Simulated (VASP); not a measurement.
Here is a VASP 6.6.1 calculation.

Contents of POSCAR:

```
CdSe
1.0
    4.4275381386      0.0000000000      0.0000000000
   -2.2137690693      3.8343605043      0.0000000000
    0.0000000000      0.0000000000      7.2181789021
Cd Se
2 2
Direct
    0.3333333333      0.6666666667     -0.0004760037
    0.6666666667      0.3333333333      0.4995239963
    0.3333333333      0.6666666667      0.3754760037
    0.6666666667      0.3333333333      0.8754760037
```

File INCAR.step1:

```
SYSTEM = CdSe
PREC     = Accurate       ! precision mode
ENCUT    = 550            ! plane-wave cutoff, eV
ISMEAR   = -1             ! smearing method
SIGMA    = 0.02           ! smearing width, eV
LREAL    = .False.        ! projectors in reciprocal space
LASPH    = .True.         ! aspherical terms in the spheres
NELM     = 200            ! most SCF steps
LNONCOLLINEAR= .True.         ! non-collinear magnetism
MAGMOM   = 0 0 0 0 0 0 0 0 0 0 0 0 ! initial moments
LSORBIT  = .True.         ! spin-orbit coupling
GGA_COMPAT= .False.      
NBANDS   = 50             ! bands
GGA      = PE             ! functional
ALGO     = Normal         ! electronic algorithm
EDIFF    = 1E-5           ! SCF threshold, eV
LWAVE    = .True.         ! write WAVECAR
LCHARG   = .False.        ! write CHGCAR
KPAR     = 4
```

The input INCAR.step2:

```
SYSTEM = CdSe
PREC     = Accurate       ! precision mode
ENCUT    = 550            ! plane-wave cutoff, eV
EDIFF    = 1E-6           ! SCF threshold, eV
ISMEAR   = -1             ! smearing method
SIGMA    = 0.02           ! smearing width, eV
LREAL    = .False.        ! projectors in reciprocal space
LASPH    = .True.         ! aspherical terms in the spheres
NELM     = 200            ! most SCF steps
ALGO     = Normal         ! electronic algorithm
ISIF     = 2              ! what is computed and relaxed
LWAVE    = .False.        ! write WAVECAR
LCHARG   = .True.         ! write CHGCAR
LNONCOLLINEAR= .True.         ! non-collinear magnetism
MAGMOM   = 0 0 0 0 0 0 0 0 0 0 0 0 ! initial moments
LORBIT   = 11             ! projections on sites
LSORBIT  = .True.         ! spin-orbit coupling
GGA_COMPAT= .False.      
LORBMOM  = .True.       
METAGGA  = R2SCAN         ! meta-GGA
LMIXTAU  = .True.       
LVHAR    = .True.       
NBANDS   = 50             ! bands
ISTART   = 1            
KPAR     = 4
```

Contents of KPOINTS:

```
Automatic mesh
0
Gamma
  12 12 4
  0 0 0
```

Potentials or basis: VASP PAW PBE potentials, release 64 (Cd, Se).

The run is started by

```bash
$ cat potpaw_PBE.64/Cd/POTCAR potpaw_PBE.64/Se/POTCAR > POTCAR
$ cp INCAR.step1 INCAR
$ mpirun -np 4 vasp_ncl > vasp.out
$ cp INCAR.step2 INCAR
$ mpirun -np 4 vasp_ncl > vasp.out
```

**Question.** Predict the net moment.

**Answer.** 0.00 μB per cell.

**Question.** What does it give for the largest force?

**Answer.** 0.004 eV/Å.

**Question.** Estimate the pressure.

**Answer.** -2.5 GPa.

Moments on the atoms (μB; x, y, z):
```
Cd  0.00 0.00 0.00
Cd  0.00 0.00 0.00
Se  0.00 0.00 0.00
Se  0.00 0.00 0.00
```

Caveat: the cell differs from its parent crystal (strain +2.0%); the PAW data sets were made with another functional, which shifts forces and pressure a little.

Cost: the r2SCAN single point with spin-orbit coupling behind this (4 atoms in its input) needed 29 min on 4 MPI ranks of virtual AMD Turin. The host was shared with other jobs.
